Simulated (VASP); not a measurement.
# Y2F3 (P4_2/mcm) in VASP: single point with PBE

Aim: the single point of Y2F3 with PBE.

Everything below comes from runs of VASP 6.6.1. Logs are shortened: lines on timing, memory, paths and dates and some standing lists are left out, and cuts for length are marked.

## Step 1: The cell of the first run

It takes space group P4_2/mcm (No. 132, tetragonal). The conventional cell has a = 5.550 Å, b = 5.550 Å, c = 5.177 Å, α = 90.00°, β = 90.00°, γ = 90.00°. Within 3.1 Å of Y (site symmetry m2m) lie 6 F at 2.36 to 2.51 Å. Within 3.1 Å of F (site symmetry 222) lie 4 Y at 2.36 Å and 4 F at 2.59 to 2.78 Å. Within 3.3 Å of F (site symmetry -42m) lie 4 Y at 2.51 Å and 6 F at 2.59 to 2.78 Å.

## Step 2: Single point, PBE (15.95 Å³/atom)

INCAR reads:

```
SYSTEM = Y2F3
PREC = Accurate ; ENCUT = 600
EDIFF = 1E-6 ; ISMEAR = 0
SIGMA = 0.1 ; LREAL = .FALSE.
LASPH = .TRUE. ; NELM = 120
ALGO = Normal ; ISIF = 2
LWAVE = .FALSE. ; LCHARG = .FALSE.
GGA = PE ; NBANDS = 54
GGA_COMPAT = .FALSE.
```

KPOINTS reads:

```
Automatic mesh
0
G
  6 6 6
  0 0 0
```

POSCAR reads:

```
Y2F3
1.0
    5.5503365752      0.0000000000      0.0000000000
    0.0000000000      5.5503365752      0.0000000000
    0.0000000000      0.0000000000      5.1772248897
Y F
4 6
Direct
    0.7266344371      0.2733655629      0.0000000000
    0.2733655629      0.7266344371      0.0000000000
    0.2733655629      0.2733655629      0.5000000000
    0.7266344371      0.7266344371      0.5000000000
    0.5000000000      0.0000000000      0.7500000000
    0.5000000000      0.0000000000      0.2500000000
    0.0000000000      0.5000000000      0.7500000000
    0.0000000000      0.5000000000      0.2500000000
    0.0000000000      0.0000000000      0.7500000000
    0.0000000000      0.0000000000      0.2500000000
```

Potentials or basis: VASP PAW PBE potentials, release 64 (Y_sv, F).

On the command line:

```
> cat potpaw_PBE.64/Y_sv/POTCAR potpaw_PBE.64/F/POTCAR > POTCAR
> mpirun -np 1 vasp_std > vasp.out
```

OUTCAR:

```text
SYSTEM = Y2F3
   PREC = Accurate
   ENCUT = 600
   EDIFF = 1E-6
   ISMEAR = 0
   LREAL = .FALSE.
   LASPH = .TRUE.
   NELM = 120
   ISIF = 2
   GGA = PE

 ion  position               nearest neighbor table
   1  0.727  0.273  0.000-   5 2.36   6 2.36   7 2.36   8 2.36   9 2.51  10 2.51   2 3.56   3 3.61
                             4 3.61   3 3.61   4 3.61   2 3.94   2 3.94   3 3.99   3 3.99   4 3.99
   2  0.273  0.727  0.000-   5 2.36   6 2.36   7 2.36   8 2.36   9 2.51  10 2.51   1 3.56   3 3.61
                             4 3.61   3 3.61   4 3.61   1 3.94   1 3.94   3 3.99   3 3.99   4 3.99
   3  0.273  0.273  0.500-   5 2.36   6 2.36   7 2.36   8 2.36   9 2.51  10 2.51   4 3.56   2 3.61
                             1 3.61   1 3.61   2 3.61   4 3.94   4 3.94   2 3.99   1 3.99   2 3.99
   4  0.727  0.727  0.500-   5 2.36   6 2.36   7 2.36   8 2.36   9 2.51  10 2.51   3 3.56   2 3.61
                             1 3.61   1 3.61   2 3.61   3 3.94   3 3.94   1 3.99   2 3.99   1 3.99
   5  0.500  0.000  0.750-   1 2.36   2 2.36   3 2.36   4 2.36
   6  0.500  0.000  0.250-   1 2.36   2 2.36   3 2.36   4 2.36
   7  0.000  0.500  0.750-   1 2.36   2 2.36   3 2.36   4 2.36
   8  0.000  0.500  0.250-   1 2.36   2 2.36   3 2.36   4 2.36
   9  0.000  0.000  0.750-   1 2.51   2 2.51   3 2.51   4 2.51
  10  0.000  0.000  0.250-   1 2.51   2 2.51   3 2.51   4 2.51

  LATTYP: Found a simple tetragonal cell.
 ALAT       =     5.5503365752
 C/A-ratio  =     0.9327767460

  Lattice vectors:

 A1 = (   5.5503365752,   0.0000000000,   0.0000000000)
 A2 = (   0.0000000000,   5.5503365752,   0.0000000000)
 A3 = (   0.0000000000,   0.0000000000,   5.1772248897)

Analysis of symmetry for initial positions (statically):
=====================================================================
 Subroutine PRICEL returns:
 Original cell was already a primitive cell.

 Routine SETGRP: Setting up the symmetry group for a
 simple tetragonal supercell.

 Subroutine GETGRP returns: Found 16 space group operations
 (whereof  8 operations were pure point group operations)
 out of a pool of 16 trial point group operations.

The static configuration has the point symmetry D_2h.
 The point group associated with its full space group is D_4h.

Analysis of symmetry for dynamics (positions and initial velocities):
=====================================================================
 Subroutine PRICEL returns:
 Original cell was already a primitive cell.

 Routine SETGRP: Setting up the symmetry group for a
 simple tetragonal supercell.

 Subroutine GETGRP returns: Found 16 space group operations
 (whereof  8 operations were pure point group operations)
 out of a pool of 16 trial point group operations.

The dynamic configuration has the point symmetry D_2h.
 The point group associated with its full space group is D_4h.

 Subroutine INISYM returns: Found 16 space group operations
 (whereof  8 operations are pure point group operations),
 and found     1 'primitive' translations

----------------------------------------------------------------------------------------

                                     Primitive cell

  volume of cell :     159.4908

  direct lattice vectors                    reciprocal lattice vectors
     5.550336575  0.000000000  0.000000000     0.180169254  0.000000000  0.000000000
     0.000000000  5.550336575  0.000000000     0.000000000  0.180169254  0.000000000
     0.000000000  0.000000000  5.177224890     0.000000000  0.000000000  0.193153672

  length of vectors
     5.550336575  5.550336575  5.177224890     0.180169254  0.180169254  0.193153672

  position of ions in fractional coordinates (direct lattice)
     0.726634437  0.273365563  0.000000000
     0.273365563  0.726634437  0.000000000
     0.273365563  0.273365563  0.500000000
     0.726634437  0.726634437  0.500000000
     0.500000000  0.000000000  0.750000000
     0.500000000  0.000000000  0.250000000
     0.000000000  0.500000000  0.750000000
     0.000000000  0.500000000  0.250000000
     0.000000000  0.000000000  0.750000000
     0.000000000  0.000000000  0.250000000

  ion indices of the primitive-cell ions
   primitive index   ion index
                 1           1
                 2           2
                 3           3
                 4           4
                 5           5
                 6           6
                 7           7
                 8           8
                 9           9
                10          10

----------------------------------------------------------------------------------------

 KPOINTS: Automatic mesh

Automatic generation of k-mesh.
 Grid dimensions read from file:
 generate k-points for:    6    6    6

 Generating k-lattice:

  Cartesian coordinates                     Fractional coordinates (reciprocal lattice)
     0.030028209  0.000000000  0.000000000     0.166666667  0.000000000  0.000000000
     0.000000000  0.030028209  0.000000000     0.000000000  0.166666667  0.000000000
     0.000000000  0.000000000  0.032192279     0.000000000  0.000000000  0.166666667

  Length of vectors
     0.030028209  0.030028209  0.032192279

  Shift w.r.t. Gamma in fractional coordinates (k-lattice)
     0.000000000  0.000000000  0.000000000

 Subroutine IBZKPT returns following result:
 ===========================================

 Found     40 irreducible k-points:

 Following reciprocal coordinates:
            Coordinates               Weight
  0.000000  0.000000  0.000000      1.000000
  0.166667  0.000000  0.000000      4.000000
  0.333333  0.000000  0.000000      4.000000
  0.500000  0.000000  0.000000      2.000000
  0.166667  0.166667  0.000000      4.000000
  0.333333  0.166667  0.000000      8.000000
[... 16 lines left out ...]
  0.333333  0.000000  0.333333      8.000000
  0.500000  0.000000  0.333333      4.000000
 [... further k-points ...]
   k-points           NKPTS =     40   k-points in BZ     NKDIM =     40   number of bands    NBANDS=     54
   number of dos      NEDOS =    301   number of ions     NIONS =     10
   total plane-waves  NPLWV =  96768
   dimension x,y,z NGX =    48 NGY =   48 NGZ =   42
   dimension x,y,z NGXF=    96 NGYF=   96 NGZF=   84
   ions per type =               4   6
   NGX,Y,Z   is equivalent  to a cutoff of  14.38, 14.38, 13.49 a.u.
   NGXF,Y,Z  is equivalent  to a cutoff of  28.75, 28.75, 26.97 a.u.
 SYSTEM =  Y2F3
   PREC   = accura    normal or accurate (medium, high low for compatibility)
   ISTART =      0    job   : 0-new  1-cont  2-samecut
   ICHARG =      2    charge: 1-file 2-atom 10-const
   ISPIN  =      1    spin polarized calculation?
   LNONCOLLINEAR =      F non collinear calculations
   LSORBIT =      F    spin-orbit coupling
   LASPH  =      T    aspherical Exc in radial PAW
   ENCUT  =  600.0 eV  44.10 Ry    6.64 a.u.  11.09 11.09 10.34*2*pi/ulx,y,z
   NELM   =    120;   NELMIN=  2; NELMDL= -5     # of ELM steps
   EDIFF  = 0.1E-05   stopping-criterion for ELM
   LREAL  =      F    real-space projection
   EDIFFG = 0.1E-04   stopping-criterion for IOM
   NSW    =      0    number of steps for IOM
   IBRION =     -1    ionic relax: 0-MD 1-quasi-New 2-CG
   NFREE  =      0    steps in history (QN), initial steepest desc. (CG)
   ISIF   =      2    stress and relaxation
   ISYM   =      2    0-nonsym 1-usesym 2-fastsym
   POTIM  = 0.5000    time-step for ionic-motion
   TEBEG  =    0.0;   TEEND  =   0.0 temperature during run
   PSTRESS=    0.0 pullay stress
   NELECT =      86.0000    total number of electrons
   NUPDOWN=      -1.0000    fix difference up-down
   EMIN   =  10.00;   EMAX   =-10.00  energy-range for DOS
   EFERMI =   0.00;   METHOD = LEGACY
   ISMEAR =     0;   SIGMA  =   0.10  broadening in eV -4-tet -1-fermi 0-gaus
   EFERMI_NEDOS =   21; number of points for ismear=-14 and -15
   IALGO  =     38    algorithm
   IMIX   =      4    mixing-type and parameters
     AMIX     =   0.40;   BMIX     =  1.00
     AMIX_MAG =   1.60;   BMIX_MAG =  1.00
  volume/ion in A,a.u.               =      15.95       107.63
  Fermi-wavevector in a.u.,A,eV,Ry     =   1.332485  2.518032 24.157376  1.775517
  Thomas-Fermi vector in A             =   2.461416
   LORBIT       =      0    0 simple, 1 ext, 2 COOP (PROOUT), +10 PAW based schemes
   GGA     = PE    functional components
   LHFCALC =     F    Hartree Fock is set to
   AEXX    =    0.0000 exact exchange contribution
   IVDW    =     0    specifies the selected vdW correction
   LEPSILON=     F    determine dielectric tensor
   LRPA    =     F    only Hartree local field effects (RPA)
 non-spin polarized calculation
 Gauss-broadening in eV      SIGMA  =   0.10
  energy-cutoff  :      600.00
  volume of cell :      159.49
 maximum number of plane-waves:      5360
 NGX is ok and might be reduce to    48

 number of electron      86.0000006 magnetization

 Free energy of the ion-electron system (eV)
  ---------------------------------------------------
  ext. energy  EPLUGINS =         0.00000000
  ---------------------------------------------------
  free energy    TOTEN  =       -67.72187776 eV

  energy without entropy =      -67.68848217  energy(sigma->0) =      -67.70517996

 E-fermi :   5.0587     XC(G=0): -10.1557

 val. band max:        5.0567724626   @ k =   0.5000   0.0000   0.0000
 cond. band min:       5.0642283648   @ k =   0.3333   0.3333   0.0000
 fundamental gap:      0.0074559022
 Fermi energy:         5.0586925659

 k-point     1 :       0.0000    0.0000    0.0000
  band No.  band energies     occupation
      1     -38.7981      2.00000
      2     -38.7367      2.00000
      3     -38.7367      2.00000
      4     -38.7296      2.00000
      5     -22.8346      2.00000
      6     -22.1604      2.00000
[... 46 lines left out ...]
     53       8.5804      0.00000
     54       8.5902      0.00000

 k-point     2 :       0.1667    0.0000    0.0000
  band No.  band energies     occupation
      1     -38.7945      2.00000
      2     -38.7404      2.00000
      3     -38.7365      2.00000
      4     -38.7299      2.00000
      5     -22.7925      2.00000
      6     -22.1445      2.00000
[... 46 lines left out ...]
     53       8.4266      0.00000
     54       8.4401      0.00000

 k-point     3 :       0.3333    0.0000    0.0000
  band No.  band energies     occupation
      1     -38.7853      2.00000
      2     -38.7496      2.00000
      3     -38.7358      2.00000
      4     -38.7305      2.00000
      5     -22.6727      2.00000
      6     -22.3011      2.00000
[... 46 lines left out ...]
     53       8.0940      0.00000
     54       8.2265      0.00000
[... 1084 lines left out ...]
 k-point    23 :       0.3333    0.0000    0.3333
  band No.  band energies     occupation
      1     -38.7716      2.00000
      2     -38.7460      2.00000
      3     -38.7443      2.00000
      4     -38.7390      2.00000
      5     -22.4940      2.00000
      6     -22.2399      2.00000
[... 46 lines left out ...]
     53       8.1360      0.00000
     54       8.1707      0.00000

 k-point    24 :       0.5000    0.0000    0.3333
  band No.  band energies     occupation
      1     -38.7663      2.00000
      2     -38.7514      2.00000
      3     -38.7427      2.00000
      4     -38.7407      2.00000
      5     -22.3779      2.00000
      6     -22.3636      2.00000
[... 46 lines left out ...]
     53       8.1093      0.00000
     54       8.2275      0.00000

 [... further k-points ...]

------------------------ aborting loop because EDIFF is reached ----------------------------------------

  FORCE on cell =-STRESS in cart. coord.  units (eV):
  Direction    XX          YY          ZZ          XY          YZ          ZX
  --------------------------------------------------------------------------------------
  -------------------------------------------------------------------------------------
  Total        2.5441752      2.5441752      2.5394227      0.0000000      0.0000000      0.0000000
  in kB       25.5577097     25.5577097     25.5099675      0.0000000      0.0000000      0.0000000
  external PRESSURE =      25.5417956 kB  Pullay stress =       0.0000000 kB

 VOLUME and BASIS-vectors are now :
 -----------------------------------------------------------------------------
  energy-cutoff  :      600.00
  volume of cell :      159.49
      direct lattice vectors                 reciprocal lattice vectors
     5.550336575  0.000000000  0.000000000     0.180169254  0.000000000  0.000000000
     0.000000000  5.550336575  0.000000000     0.000000000  0.180169254  0.000000000
     0.000000000  0.000000000  5.177224890     0.000000000  0.000000000  0.193153672

 POSITION                                       TOTAL-FORCE (eV/Angst)
 -----------------------------------------------------------------------------------
      4.03307      1.51727      0.00000        -0.007713      0.007713      0.000000
      1.51727      4.03307      0.00000         0.007713     -0.007713      0.000000
      1.51727      1.51727      2.58861         0.007713      0.007713      0.000000
      4.03307      4.03307      2.58861        -0.007713     -0.007713     -0.000000
      2.77517      0.00000      3.88292         0.000000      0.000000     -0.000000
      2.77517      0.00000      1.29431         0.000000      0.000000     -0.000000
      0.00000      2.77517      3.88292         0.000000      0.000000      0.000000
      0.00000      2.77517      1.29431         0.000000      0.000000      0.000000
      0.00000      0.00000      3.88292         0.000000     -0.000000      0.000000
      0.00000      0.00000      1.29431         0.000000      0.000000      0.000000
 -----------------------------------------------------------------------------------
    total drift:                                0.000000     -0.000000     -0.000000

  FREE ENERGIE OF THE ION-ELECTRON SYSTEM (eV)
  ---------------------------------------------------
  free  energy   TOTEN  =       -67.7218777614 eV

  energy  without entropy=      -67.6884821655  energy(sigma->0) =      -67.70517996
```

Wall time 15 min (1 thread of Oxide Virtual Turin-like, shared host); peak memory 0.47 GiB.

What came out:

| Property | Result |
| --- | --- |
| Free energy | -67.7219 eV |
| Pressure | 2.6 GPa |
| Largest force | 0.011 eV/Å |
| Band gap on the k mesh | zero (bands 43 and 44 overlap by 1.04 eV) |

Forces on the atoms (eV/Å):
```
Y   -0.008  0.008  0.000
Y    0.008 -0.008  0.000
Y    0.008  0.008  0.000
Y   -0.008 -0.008  0.000
F    0.000  0.000  0.000
F    0.000  0.000  0.000
F    0.000  0.000  0.000
F    0.000  0.000  0.000
F    0.000  0.000  0.000
F    0.000  0.000  0.000
```
